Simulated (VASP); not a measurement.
# Zr3S2 (P-3m1) in VASP: relaxation of cell and atoms with r2SCAN

Aim: the relaxation of cell and atoms of Zr3S2 with r2SCAN.

Program: VASP 6.6.1. These are calculated values, not measurements. Logs are shortened: lines on timing, memory, paths and dates and some standing lists are left out, and cuts for length are marked.

## Step 1: The cell of the first run

The structure is trigonal, space group P-3m1 (No. 164). The conventional cell has a = 4.157 Å, b = 4.157 Å, c = 6.300 Å, α = 90.00°, β = 90.00°, γ = 120.00°. Within 3.6 Å of Zr (site symmetry -3m) lie 6 S at 2.76 Å and 6 Zr at 3.26 Å. Within 3.4 Å of Zr (site symmetry 3m) lie 4 S at 2.54 to 2.73 Å and 6 Zr at 3.05 to 3.26 Å. S (site symmetry 3m) has 7 Zr at 2.54 to 2.76 Å within 3.4 Å.

## Step 2: Relaxation of cell and atoms, r2SCAN

File POSCAR:

```
Zr3S2
1.0
    4.1571364047      0.0000000000      0.0000000000
   -2.0785682023      3.6001857334      0.0000000000
    0.0000000000      0.0000000000      6.2998679932
Zr S
3 2
Direct
    0.0000000000      0.0000000000      0.0000000000
    0.3333333333      0.6666666667      0.6499904650
    0.6666666667      0.3333333333      0.3500095350
    0.3333333333      0.6666666667      0.2159834007
    0.6666666667      0.3333333333      0.7840165993
```

File INCAR.step1:

```
SYSTEM = Zr3S2
PREC = Accurate
ENCUT = 550
ISMEAR = 0
SIGMA = 0.1
LREAL = .False.
LASPH = .True.
NELM = 120
GGA = PE
ALGO = Normal
EDIFF = 1E-5
LWAVE = .True.
LCHARG = .False.
GGA_COMPAT = .False.
IBRION = 2
ISIF = 3
EDIFFG = -0.005
NELMIN = 4
NSW = 100
KPAR = 4
```

File INCAR.step2:

```
SYSTEM = Zr3S2
PREC = Accurate
ENCUT = 550
EDIFF = 1E-7
ISMEAR = 0
SIGMA = 0.1
LREAL = .False.
LASPH = .True.
NELM = 120
ALGO = Normal
ISIF = 3
LWAVE = .False.
LCHARG = .False.
METAGGA = R2SCAN
LMIXTAU = .True.
IBRION = 2
NSW = 100
EDIFFG = -0.01
ISTART = 1
GGA_COMPAT = .False.
NELMIN = 4
KPAR = 4
```

File KPOINTS:

```
Automatic mesh
0
Gamma
  12 12 6
  0 0 0
```

Potentials or basis: VASP PAW PBE potentials, release 64 (Zr_sv, S).

The run is started by

```console
$ cat potpaw_PBE.64/Zr_sv/POTCAR potpaw_PBE.64/S/POTCAR > POTCAR
$ cp INCAR.step1 INCAR
$ mpirun -np 4 vasp_std > vasp.out
$ cp INCAR.step2 INCAR
$ mpirun -np 4 vasp_std > vasp.out
```

OUTCAR:

```text
SYSTEM = Zr3S2
   PREC = Accurate
   ENCUT = 550
   EDIFF = 1E-7
   ISMEAR = 0
   LREAL = .False.
   LASPH = .True.
   NELM = 120
   ISIF = 3
   METAGGA = R2SCAN
   IBRION = 2
   NSW = 100
   EDIFFG = -0.01
   ISTART = 1
   NELMIN = 4

 ion  position               nearest neighbor table
   1  0.000  0.000  0.000-   4 2.76   5 2.76   4 2.76   5 2.76   5 2.76   4 2.76   2 3.26   3 3.26
                             2 3.26   3 3.26   2 3.26   3 3.26
   2  0.333  0.667  0.650-   5 2.54   5 2.54   5 2.54   4 2.73   3 3.05   3 3.05   3 3.05   1 3.26
                             1 3.26   1 3.26
   3  0.667  0.333  0.350-   4 2.54   4 2.54   4 2.54   5 2.73   2 3.05   2 3.05   2 3.05   1 3.26
                             1 3.26   1 3.26
   4  0.333  0.667  0.216-   3 2.54   3 2.54   3 2.54   2 2.73   1 2.76   1 2.76   1 2.76
   5  0.667  0.333  0.784-   2 2.54   2 2.54   2 2.54   3 2.73   1 2.76   1 2.76   1 2.76

  LATTYP: Found a hexagonal cell.
 ALAT       =     4.1571364047
 C/A-ratio  =     1.5154345155

  Lattice vectors:

 A1 = (   4.1571364047,   0.0000000000,   0.0000000000)
 A2 = (  -2.0785682023,   3.6001857334,   0.0000000000)
 A3 = (   0.0000000000,   0.0000000000,   6.2998679932)

Analysis of symmetry for initial positions (statically):
=====================================================================
 Subroutine PRICEL returns:
 Original cell was already a primitive cell.

 Routine SETGRP: Setting up the symmetry group for a
 hexagonal supercell.

 Subroutine GETGRP returns: Found 12 space group operations
 (whereof 12 operations were pure point group operations)
 out of a pool of 24 trial point group operations.

The static configuration has the point symmetry D_3d.

Analysis of symmetry for dynamics (positions and initial velocities):
=====================================================================
 Subroutine PRICEL returns:
 Original cell was already a primitive cell.

 Routine SETGRP: Setting up the symmetry group for a
 hexagonal supercell.

 Subroutine GETGRP returns: Found 12 space group operations
 (whereof 12 operations were pure point group operations)
 out of a pool of 24 trial point group operations.

The dynamic configuration has the point symmetry D_3d.

 Subroutine INISYM returns: Found 12 space group operations
 (whereof 12 operations are pure point group operations),
 and found     1 'primitive' translations

----------------------------------------------------------------------------------------

                                     Primitive cell

  volume of cell :      94.2867

  direct lattice vectors                    reciprocal lattice vectors
     4.157136405  0.000000000  0.000000000     0.240550202  0.138881724  0.000000000
    -2.078568202  3.600185733  0.000000000     0.000000000  0.277763447  0.000000000
     0.000000000  0.000000000  6.299867993     0.000000000  0.000000000  0.158733485

  length of vectors
     4.157136405  4.157136405  6.299867993     0.277763447  0.277763447  0.158733485

  position of ions in fractional coordinates (direct lattice)
     0.000000000  0.000000000  0.000000000
     0.333333333  0.666666667  0.649990465
     0.666666667  0.333333333  0.350009535
     0.333333333  0.666666667  0.215983401
     0.666666667  0.333333333  0.784016599

  ion indices of the primitive-cell ions
   primitive index   ion index
                 1           1
                 2           2
                 3           3
                 4           4
                 5           5

----------------------------------------------------------------------------------------

 KPOINTS: Automatic mesh

Automatic generation of k-mesh.
 Grid dimensions read from file:
 generate k-points for:   12   12    6

 Generating k-lattice:

  Cartesian coordinates                     Fractional coordinates (reciprocal lattice)
     0.020045850  0.011573477  0.000000000     0.083333333 -0.000000000  0.000000000
     0.000000000  0.023146954  0.000000000     0.000000000  0.083333333  0.000000000
     0.000000000  0.000000000  0.026455581     0.000000000  0.000000000  0.166666667

  Length of vectors
     0.023146954  0.023146954  0.026455581

  Shift w.r.t. Gamma in fractional coordinates (k-lattice)
     0.000000000  0.000000000  0.000000000

 Subroutine IBZKPT returns following result:
 ===========================================

 Found    100 irreducible k-points:

 Following reciprocal coordinates:
            Coordinates               Weight
  0.000000  0.000000  0.000000      1.000000
  0.083333  0.000000  0.000000      6.000000
  0.166667 -0.000000  0.000000      6.000000
  0.250000  0.000000  0.000000      6.000000
  0.333333 -0.000000  0.000000      6.000000
  0.416667 -0.000000  0.000000      6.000000
[... 16 lines left out ...]
  0.166667 -0.000000  0.166667      6.000000
  0.000000  0.166667  0.166667      6.000000
 [... further k-points ...]
   k-points           NKPTS =    100   k-points in BZ     NKDIM =    100   number of bands    NBANDS=     28
   number of dos      NEDOS =    301   number of ions     NIONS =      5
   total plane-waves  NPLWV =  49152
   dimension x,y,z NGX =    32 NGY =   32 NGZ =   48
   dimension x,y,z NGXF=    64 NGYF=   64 NGZF=   96
   ions per type =               3   2
   NGX,Y,Z   is equivalent  to a cutoff of  12.80, 12.80, 12.67 a.u.
   NGXF,Y,Z  is equivalent  to a cutoff of  25.59, 25.59, 25.33 a.u.
 SYSTEM =  Zr3S2
   PREC   = accura    normal or accurate (medium, high low for compatibility)
   ISTART =      1    job   : 0-new  1-cont  2-samecut
   ICHARG =      0    charge: 1-file 2-atom 10-const
   ISPIN  =      1    spin polarized calculation?
   LNONCOLLINEAR =      F non collinear calculations
   LSORBIT =      F    spin-orbit coupling
   LASPH  =      T    aspherical Exc in radial PAW
   ENCUT  =  550.0 eV  40.42 Ry    6.36 a.u.   7.95  7.95 12.05*2*pi/ulx,y,z
   NELM   =    120;   NELMIN=  4; NELMDL=  0     # of ELM steps
   EDIFF  = 0.1E-06   stopping-criterion for ELM
   LREAL  =      F    real-space projection
   EDIFFG = -.1E-01   stopping-criterion for IOM
   NSW    =    100    number of steps for IOM
   IBRION =      2    ionic relax: 0-MD 1-quasi-New 2-CG
   NFREE  =      1    steps in history (QN), initial steepest desc. (CG)
   ISIF   =      3    stress and relaxation
   ISYM   =      2    0-nonsym 1-usesym 2-fastsym
   POTIM  = 0.5000    time-step for ionic-motion
   TEBEG  =    0.0;   TEEND  =   0.0 temperature during run
   PSTRESS=    0.0 pullay stress
   NELECT =      48.0000    total number of electrons
   NUPDOWN=      -1.0000    fix difference up-down
   EMIN   =  10.00;   EMAX   =-10.00  energy-range for DOS
   EFERMI =   0.00;   METHOD = LEGACY
   ISMEAR =     0;   SIGMA  =   0.10  broadening in eV -4-tet -1-fermi 0-gaus
   EFERMI_NEDOS =   21; number of points for ismear=-14 and -15
   IALGO  =     38    algorithm
   IMIX   =      4    mixing-type and parameters
     AMIX     =   0.40;   BMIX     =  1.00
     AMIX_MAG =   1.60;   BMIX_MAG =  1.00
  volume/ion in A,a.u.               =      18.86       127.26
  Fermi-wavevector in a.u.,A,eV,Ry     =   1.307189  2.470229 23.248859  1.708743
  Thomas-Fermi vector in A             =   2.437940
   LORBIT       =      0    0 simple, 1 ext, 2 COOP (PROOUT), +10 PAW based schemes
   METAGGA = R2SCAN    functional components
   LHFCALC =     F    Hartree Fock is set to
   AEXX    =    0.0000 exact exchange contribution
   IVDW    =     0    specifies the selected vdW correction
   LEPSILON=     F    determine dielectric tensor
   LRPA    =     F    only Hartree local field effects (RPA)
 conjugate gradient relaxation of ions
 non-spin polarized calculation
 Gauss-broadening in eV      SIGMA  =   0.10
  energy-cutoff  :      550.00
  volume of cell :       94.29
 maximum number of plane-waves:      2784
   NGX = 15   NGY = 15   NGZ = 25

--------------------------------------- Ionic step        1  -------------------------------------------

 number of electron      48.0000002 magnetization

 Free energy of the ion-electron system (eV)
  ---------------------------------------------------
  ext. energy  EPLUGINS =         0.00000000
  ---------------------------------------------------
  free energy    TOTEN  =       -89.63990438 eV

  energy without entropy =      -89.62256286  energy(sigma->0) =      -89.63123362

------------------------ aborting loop because EDIFF is reached ----------------------------------------

  FORCE on cell =-STRESS in cart. coord.  units (eV):
  Direction    XX          YY          ZZ          XY          YZ          ZX
  --------------------------------------------------------------------------------------
  -------------------------------------------------------------------------------------
  Total        0.0957253      0.0957253     -0.0897411      0.0000000      0.0000000     -0.0000000
  in kB        1.6266219      1.6266219     -1.5249344      0.0000000      0.0000000     -0.0000000
  external PRESSURE =       0.5761031 kB  Pullay stress =       0.0000000 kB
[... 180 lines left out ...]
  energy  without entropy=      -89.6233923957  energy(sigma->0) =      -89.63191002

--------------------------------------- Ionic step        6  -------------------------------------------

 number of electron      48.0000002 magnetization

 Free energy of the ion-electron system (eV)
  ---------------------------------------------------
  ext. energy  EPLUGINS =         0.00000000
  ---------------------------------------------------
  free energy    TOTEN  =       -89.64046875 eV

  energy without entropy =      -89.62345168  energy(sigma->0) =      -89.63196021

 E-fermi :  10.5269     XC(G=0): -12.0194

 val. band max:       10.5184302465   @ k =   0.0000   0.0833   0.1667
 cond. band min:      10.5311415443   @ k =   0.1667   0.1667   0.0000
 fundamental gap:      0.0127112977
 Fermi energy:        10.5268911882

 k-point     1 :       0.0000    0.0000    0.0000
  band No.  band energies     occupation
      1     -41.0165      2.00000
      2     -40.2653      2.00000
      3     -40.1276      2.00000
      4     -18.4978      2.00000
      5     -18.4058      2.00000
      6     -18.4058      2.00000
[... 733 lines left out ...]
     27      11.7046      0.00000
     28      12.2079      0.00000

 [... further k-points ...]

------------------------ aborting loop because EDIFF is reached ----------------------------------------

  FORCE on cell =-STRESS in cart. coord.  units (eV):
  Direction    XX          YY          ZZ          XY          YZ          ZX
  --------------------------------------------------------------------------------------
  -------------------------------------------------------------------------------------
  Total        0.0056417      0.0056417      0.0148473      0.0000000      0.0000000     -0.0000000
  in kB        0.0958065      0.0958065      0.2521343      0.0000000      0.0000000     -0.0000000
  external PRESSURE =       0.1479157 kB  Pullay stress =       0.0000000 kB
[... 20 lines left out ...]
  FREE ENERGIE OF THE ION-ELECTRON SYSTEM (eV)
  ---------------------------------------------------
  free  energy   TOTEN  =       -89.6404687472 eV

  energy  without entropy=      -89.6234516824  energy(sigma->0) =      -89.63196021

 reached required accuracy - stopping structural energy minimisation
```

Run time: 9.4 min. Hardware: 4 MPI ranks of Intel Xeon 6975P-C (Granite Rapids), shared host; peak memory 0.39 GiB.

What came out:

* Free energy: -89.6405 eV
* Relaxed volume: 18.87 Å³/atom
* Relaxed cell: a = 4.164 Å, b = 4.164 Å, c = 6.282 Å, α = 90.00°, β = 90.00°, γ = 120.00°
* Space group after relaxing (to 0.1 Å): P-3m1 (No. 164)
* Energy gained by relaxing: 0.1 meV/atom
* Ionic steps: 6
* Pressure after relaxing: 0.0 GPa
* Largest force after relaxing: 0.008 eV/Å
* Band gap on the k mesh: zero (bands 24 and 25 overlap by 1.36 eV)

Forces on the atoms (eV/Å):
```
Zr   0.000  0.000  0.000
Zr   0.000  0.000  0.008
Zr   0.000  0.000 -0.008
S    0.000  0.000  0.003
S    0.000  0.000 -0.003
```

Step by step:
| step | energy change (eV) | largest force (eV/Å) | pressure (GPa) | volume (Å³) |
| --- | --- | --- | --- | --- |
| 1 | 0.0000 | 0.0415 | 0.06 | 94.29 |
| 2 | -0.0003 | 0.0313 | -0.06 | 94.38 |
| 3 | -0.0004 | 0.0226 | -0.15 | 94.46 |
| 4 | -0.0005 | 0.0237 | 0.06 | 94.31 |
| 5 | -0.0005 | 0.0235 | 0.04 | 94.33 |
| 6 | -0.0006 | 0.0085 | 0.01 | 94.35 |

Final structure:
```cif
data_structure
_symmetry_space_group_name_H-M 'P 1'
_symmetry_Int_Tables_number 1
_cell_length_a 4.1643
_cell_length_b 4.1643
_cell_length_c 6.2823
_cell_angle_alpha 90.000
_cell_angle_beta 90.000
_cell_angle_gamma 120.000
_cell_volume 94.35
loop_
_atom_site_label
_atom_site_type_symbol
_atom_site_fract_x
_atom_site_fract_y
_atom_site_fract_z
_atom_site_occupancy
Zr1 Zr 0.00000 0.00000 0.00000 1
Zr2 Zr 0.33333 0.66667 0.65004 1
Zr3 Zr 0.66667 0.33333 0.34996 1
S1 S 0.33333 0.66667 0.21698 1
S2 S 0.66667 0.33333 0.78302 1
```

Caveat: the PAW data sets were made with another functional, which shifts forces and pressure a little.
